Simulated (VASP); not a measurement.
CaF2:

```
CELL_PARAMETERS angstrom
3.74957 0.00000 0.00000
0.00000 3.74957 0.00000
0.00000 0.00000 3.02289
ATOMIC_POSITIONS crystal
Ca 0.00000 0.00000 0.50000
F 0.00000 0.50000 0.00000
F 0.50000 0.00000 0.00000
```

Program: VASP 6.6.1. Alike in all runs: task single point; potentials or basis VASP PAW PBE potentials, release 64 (Ca_sv, F); cell as given; cutoff (eV) 600.

Problem. Order these runs on this cell by their pressure, lowest first.
A. level PBE; spin off; k mesh 1 × 4 × 1, shifted; smearing gaussian 0.1 eV
B. level PBE; spin off; k mesh 2 × 2 × 2; smearing gaussian 0.1 eV
C. level RPBE; spin off; k mesh 1 × 1 × 2; smearing gaussian 0.1 eV
D. level PBE+D4; spin off; k mesh 4 × 4 × 6; smearing gaussian 0.01 eV
E. level PBE+D3(BJ); spin collinear, ferromagnetic start; fixed moment (μB) 2.0; k mesh 2 × 2 × 2, shifted; smearing gaussian 0.01 eV

Solution. A (-17.4 GPa), D (-1.2 GPa), B (0.8 GPa), C (5.5 GPa), E (10.8 GPa).

Caveats: some runs use coarse meshes; the PAW data sets were made with another functional, which shifts forces and pressure a little (some runs); the total moment is fixed, so each spin has its own Fermi level (some runs).

Wall time of the runs with 3 atoms in the input: RPBE single point, 6.3 s; PBE single point, 8.7 s; PBE+D3(BJ) single point, 9.4 s; PBE+D4 single point, 18 s. They ran on one MPI rank of Intel Xeon 6975P-C or Intel Xeon 8259CL. Launch command: `mpirun -np 1 vasp_std > vasp.out`. The times give a sense of scale, and aren't a controlled comparison. The hosts were shared with other jobs.
